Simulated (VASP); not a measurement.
# AlCo (CsCl type) (Pm-3m) in VASP: notebook

AlCo (CsCl type) is run at these levels: PBE; tasks: relaxation of cell and atoms.

All numbers are computed with VASP 6.6.1; they aren't measurements. Logs are shortened: lines on timing, memory, paths and dates and some standing lists are left out, and cuts for length are marked.

### Step 1. The cell of the first run

Symmetry: Pm-3m, No. 221, cubic system. The conventional cell has a = 2.680 Å, b = 2.680 Å, c = 2.680 Å, α = 90.00°, β = 90.00°, γ = 90.00°. Within 3.1 Å of Co (site symmetry m-3m) lie 8 Al at 2.32 Å and 6 Co at 2.68 Å. Within 3.1 Å of Al (site symmetry m-3m) lie 8 Co at 2.32 Å and 6 Al at 2.68 Å.

### Step 2. Relaxation of cell and atoms, PBE, target pressure 50 GPa, at which the enthalpy is minimised

INCAR reads:

```
SYSTEM = AlCo
PREC = Accurate
ENCUT = 600
EDIFF = 1E-7
ISMEAR = -1
SIGMA = 0.08
LREAL = .FALSE.
LASPH = .TRUE.
NELM = 60
ALGO = Normal
ISIF = 3
LWAVE = .FALSE.
LCHARG = .FALSE.
GGA = PE
IBRION = 2
NSW = 32
EDIFFG = -0.005
PSTRESS = 500.0
```

KPOINTS reads:

```
regular mesh
0
G
  15 15 15
  0 0 0
```

POSCAR reads:

```
AlCo
1.0
    2.6795088524      0.0000000000      0.0000000000
    0.0000000000      2.6795088524      0.0000000000
    0.0000000000      0.0000000000      2.6795088524
Co Al
1 1
Direct
    0.0000000000      0.0000000000      0.0000000000
    0.5000000000      0.5000000000      0.5000000000
```

Potentials or basis: VASP PAW PBE potentials, release 64 (Co, Al).

Command:

```sh
> cat potpaw_PBE.64/Co/POTCAR potpaw_PBE.64/Al/POTCAR > POTCAR
> mpirun -np 1 vasp_std > vasp.out
```

OUTCAR:

```text
SYSTEM = AlCo
   PREC = Accurate
   ENCUT = 600
   EDIFF = 1E-7
   ISMEAR = -1
   LREAL = .FALSE.
   LASPH = .TRUE.
   NELM = 60
   ISIF = 3
   GGA = PE
   IBRION = 2
   NSW = 32
   EDIFFG = -0.005
   PSTRESS = 500.0

 ion  position               nearest neighbor table
   1  0.000  0.000  0.000-   2 2.32   2 2.32   2 2.32   2 2.32   2 2.32   2 2.32   2 2.32   2 2.32

   2  0.500  0.500  0.500-   1 2.32   1 2.32   1 2.32   1 2.32   1 2.32   1 2.32   1 2.32   1 2.32

  LATTYP: Found a simple cubic cell.
 ALAT       =     2.6795088524

  Lattice vectors:

 A1 = (   2.6795088524,   0.0000000000,   0.0000000000)
 A2 = (   0.0000000000,   2.6795088524,   0.0000000000)
 A3 = (   0.0000000000,   0.0000000000,   2.6795088524)

Analysis of symmetry for initial positions (statically):
=====================================================================
 Subroutine PRICEL returns:
 Original cell was already a primitive cell.

 Routine SETGRP: Setting up the symmetry group for a
 simple cubic supercell.

 Subroutine GETGRP returns: Found 48 space group operations
 (whereof 48 operations were pure point group operations)
 out of a pool of 48 trial point group operations.

The static configuration has the point symmetry O_h .

Analysis of symmetry for dynamics (positions and initial velocities):
=====================================================================
 Subroutine PRICEL returns:
 Original cell was already a primitive cell.

 Routine SETGRP: Setting up the symmetry group for a
 simple cubic supercell.

 Subroutine GETGRP returns: Found 48 space group operations
 (whereof 48 operations were pure point group operations)
 out of a pool of 48 trial point group operations.

The dynamic configuration has the point symmetry O_h .

 Subroutine INISYM returns: Found 48 space group operations
 (whereof 48 operations are pure point group operations),
 and found     1 'primitive' translations

----------------------------------------------------------------------------------------

                                     Primitive cell

  volume of cell :      19.2383

  direct lattice vectors                    reciprocal lattice vectors
     2.679508852  0.000000000  0.000000000     0.373202723  0.000000000  0.000000000
     0.000000000  2.679508852  0.000000000     0.000000000  0.373202723  0.000000000
     0.000000000  0.000000000  2.679508852     0.000000000  0.000000000  0.373202723

  length of vectors
[... 98 lines left out ...]
   EFERMI_NEDOS =   21; number of points for ismear=-14 and -15
   IALGO  =     38    algorithm
   IMIX   =      4    mixing-type and parameters
     AMIX     =   0.40;   BMIX     =  1.00
     AMIX_MAG =   1.60;   BMIX_MAG =  1.00
  volume/ion in A,a.u.               =       9.62        64.91
  Fermi-wavevector in a.u.,A,eV,Ry     =   1.398771  2.643295 26.620631  1.956561
  Thomas-Fermi vector in A             =   2.521896
   LORBIT       =      0    0 simple, 1 ext, 2 COOP (PROOUT), +10 PAW based schemes
   GGA     = PE    functional components
   LHFCALC =     F    Hartree Fock is set to
   AEXX    =    0.0000 exact exchange contribution
   IVDW    =     0    specifies the selected vdW correction
   LEPSILON=     F    determine dielectric tensor
   LRPA    =     F    only Hartree local field effects (RPA)
 conjugate gradient relaxation of ions
 non-spin polarized calculation
  energy-cutoff  :      600.00
  volume of cell :       19.24
 maximum number of plane-waves:       657
 NGX is ok and might be reduce to    24
   NGX = 11   NGY = 11   NGZ = 11

--------------------------------------- Ionic step        1  -------------------------------------------

 number of electron      11.9999996 magnetization

 Free energy of the ion-electron system (eV)
  ---------------------------------------------------
  ext. energy  EPLUGINS =         0.00000000
  ---------------------------------------------------
  free energy    TOTEN  =       -11.47423327 eV

  energy without entropy =      -11.46159690  energy(sigma->0) =      -11.46791509

------------------------ aborting loop because EDIFF is reached ----------------------------------------

  FORCE on cell =-STRESS in cart. coord.  units (eV):
  Direction    XX          YY          ZZ          XY          YZ          ZX
  --------------------------------------------------------------------------------------
  -------------------------------------------------------------------------------------
  Total        5.9851432      5.9851432      5.9851432      0.0000000     -0.0000000      0.0000000
  in kB      498.4476364    498.4476364    498.4476364      0.0000000     -0.0000000      0.0000000
  external PRESSURE =      -1.5523636 kB  Pullay stress =     500.0000000 kB
[... 63 lines left out ...]
--------------------------------------- Ionic step        3  -------------------------------------------

 number of electron      11.9999996 magnetization

 Free energy of the ion-electron system (eV)
  ---------------------------------------------------
  ext. energy  EPLUGINS =         0.00000000
  ---------------------------------------------------
  free energy    TOTEN  =       -11.47106487 eV

  energy without entropy =      -11.45844331  energy(sigma->0) =      -11.46475409

 E-fermi :  13.2890     XC(G=0): -13.2004

 val. band max:       13.2513081835   @ k =   0.4667   0.4000   0.0667
 cond. band min:      13.3178695671   @ k =   0.4667   0.4667   0.2000
 fundamental gap:      0.0665613836
 Fermi energy:        13.2889550678

 k-point     1 :       0.0000    0.0000    0.0000
  band No.  band energies     occupation
      1       0.8985      2.00000
      2       9.3770      2.00000
      3       9.3770      2.00000
      4      12.1971      2.00000
      5      12.1971      2.00000
      6      12.1971      2.00000
      7      20.2806      0.00000
      8      20.2806      0.00000
      9      20.2806      0.00000
     10      22.8252      0.00000
[... 287 lines left out ...]
 k-point    24 :       0.3333    0.2000    0.0000
  band No.  band energies     occupation
      1       3.9737      2.00000
      2       8.6824      2.00000
      3       9.9720      2.00000
      4      10.9714      2.00000
      5      11.3988      2.00000
      6      11.9105      2.00000
      7      14.4463      0.00000
      8      18.6511      0.00000
      9      23.0716      0.00000
     10      24.1426      0.00000

 [... further k-points ...]

------------------------ aborting loop because EDIFF is reached ----------------------------------------

  FORCE on cell =-STRESS in cart. coord.  units (eV):
  Direction    XX          YY          ZZ          XY          YZ          ZX
  --------------------------------------------------------------------------------------
  -------------------------------------------------------------------------------------
  Total        6.0030937      6.0030937      6.0030937      0.0000000      0.0000000     -0.0000000
  in kB      500.2069823    500.2069823    500.2069823      0.0000000      0.0000000     -0.0000000
  external PRESSURE =       0.2069823 kB  Pullay stress =     500.0000000 kB
[... 21 lines left out ...]
  energy  without entropy=      -11.4584433082  energy(sigma->0) =      -11.46475409

  enthalpy is  TOTEN    =        -5.4704551958 eV   P V=        6.0006096714

 reached required accuracy - stopping structural energy minimisation
```

OSZICAR:

```text
N       E                     dE             d eps       ncg     rms          rms(c)
DAV:   1     0.429631536467E+02    0.42963E+02   -0.61423E+03  2424   0.150E+03
DAV:   2    -0.116422660143E+02   -0.54605E+02   -0.51501E+02  2408   0.211E+02
[... 20 lines left out ...]
       N       E                     dE             d eps       ncg     rms          rms(c)
DAV:   1    -0.114711786893E+02   -0.50509E-02   -0.16975E-03  2586   0.762E-01    0.952E-02
DAV:   2    -0.114712603369E+02   -0.81648E-04   -0.36112E-03  2680   0.963E-01    0.106E-01
DAV:   3    -0.114710696168E+02    0.19072E-03   -0.13871E-03  2660   0.605E-01    0.156E-02
DAV:   4    -0.114710648429E+02    0.47738E-05   -0.10387E-05  2610   0.349E-02    0.164E-03
DAV:   5    -0.114710648672E+02   -0.24238E-07   -0.18680E-07  1570   0.569E-03
   3 F= -.54704552E+01 E0= -.54641444E+01  d E =-.525088E-05
```

It took 42 s on 1 thread of AMD EPYC 9R14 (Zen 4), shared host; peak memory 0.13 GiB.

Results:

| Property | Result |
| --- | --- |
| Free energy | -11.4711 eV |
| Relaxed volume | 9.61 Å³/atom |
| Relaxed cell | a = 2.679 Å, b = 2.679 Å, c = 2.679 Å, α = 90.00°, β = 90.00°, γ = 90.00° |
| Space group after relaxing (to 0.1 Å) | Pm-3m (No. 221) |
| Energy change on relaxing (the run minimises the enthalpy) | +1.6 meV/atom |
| Ionic steps | 3 |
| Pressure after relaxing | 50.0 GPa |
| Band gap on the k mesh | zero (bands 6 and 7 overlap by 2.17 eV) |

The path:
```
step  energy change (eV)  largest force (eV/Å)  pressure (GPa)  volume (Å³)
   1              0.0000                0.0000           49.84        19.24
   2              0.0081                0.0000           50.35        19.21
   3              0.0032                0.0000           50.02        19.23
```

Final structure:
```
Co Al
1.0
     2.67904    0.00000    0.00000
     0.00000    2.67904    0.00000
     0.00000    0.00000    2.67904
Co Al
1 1
Direct
  0.00000 0.00000 0.00000
  0.50000 0.50000 0.50000
```

Caveat: the cell is relaxed towards a set pressure, so the run minimises the enthalpy, not the energy; the run has no spin polarisation.

### Step 3. Relaxation of cell and atoms, PBE, target pressure 50 GPa, at which the enthalpy is minimised

This run uses another cell than the first one, of 10.25 Å³/atom.

INCAR reads:

```
  ALGO = Normal
  EDIFF = 1E-6
  EDIFFG = -0.005
  ENCUT = 600
  GGA = PE
  IBRION = 2
  ISIF = 3
  ISMEAR = -1
  LASPH = T
  LCHARG = F
  LREAL = F
  LWAVE = F
  NELM = 60
  NSW = 60
  PREC = Accurate
  PSTRESS = 500.0
  SIGMA = 0.08
```

KPOINTS reads:

```
k-points
0
Gamma
  15 15 15
```

POSCAR reads:

```
AlCo
1.0
    2.7370525765      0.0000000000      0.0000000000
    0.0000000000      2.7370525765      0.0000000000
    0.0000000000      0.0000000000      2.7370525765
Co Al
1 1
Direct
    0.0000000000      0.0000000000      0.0000000000
    0.5000000000      0.5000000000      0.5000000000
```

Potentials or basis: VASP PAW PBE potentials, release 64 (Co, Al).

Command:

```sh
> cat potpaw_PBE.64/Co/POTCAR potpaw_PBE.64/Al/POTCAR > POTCAR
> mpirun -np 1 vasp_std > vasp.out
```

It took 86 s on 1 thread of AMD EPYC 9R14 (Zen 4), shared host; peak memory 0.14 GiB.

It converged, with:

* Free energy: -11.4719 eV
* Relaxed volume: 9.61 Å³/atom
* Relaxed cell: a = 2.679 Å, b = 2.679 Å, c = 2.679 Å, α = 90.00°, β = 90.00°, γ = 90.00°
* Space group after relaxing (to 0.1 Å): Pm-3m (No. 221)
* Energy change on relaxing (the run minimises the enthalpy): +154.4 meV/atom
* Ionic steps: 7
* Pressure after relaxing: 50.0 GPa
* Band gap on the k mesh: zero (bands 6 and 7 overlap by 2.17 eV)

The path:
| step | energy change (eV) | largest force (eV/Å) | pressure (GPa) | volume (Å³) |
| --- | --- | --- | --- | --- |
| 1 | 0.0000 | 0.0000 | 28.75 | 20.50 |
| 2 | 1.5590 | 0.0000 | 117.25 | 16.73 |
| 3 | 0.2906 | 0.0000 | 48.88 | 19.29 |
| 4 | 0.3061 | 0.0000 | 49.89 | 19.24 |
| 5 | 0.3139 | 0.0000 | 50.35 | 19.21 |
| 6 | 0.2982 | 0.0000 | 49.32 | 19.26 |
| 7 | 0.3088 | 0.0000 | 50.04 | 19.23 |

Final structure:
```
Co Al
1.0
     2.67908    0.00000    0.00000
     0.00000    2.67908    0.00000
     0.00000    0.00000    2.67908
Co Al
1 1
Direct
  0.00000 0.00000 0.00000
  0.50000 0.50000 0.50000
```

Levels at points of the mesh, in eV from the Fermi level:
```
           k point  band 3  band 4  band 5  band 6  band 7  band 8  band 9  band 10
(0.00, 0.00, 0.00)   -3.91   -1.09   -1.09   -1.09    6.99    6.99    6.99     9.54
```

Caveat: the cell is relaxed towards a set pressure, so the run minimises the enthalpy, not the energy; the run has no spin polarisation. Spin polarisation is off, so any magnetic state and its effect on volume and gap are missing.

The gap in the log of VASP goes by the Fermi energy; the results here count the filled bands.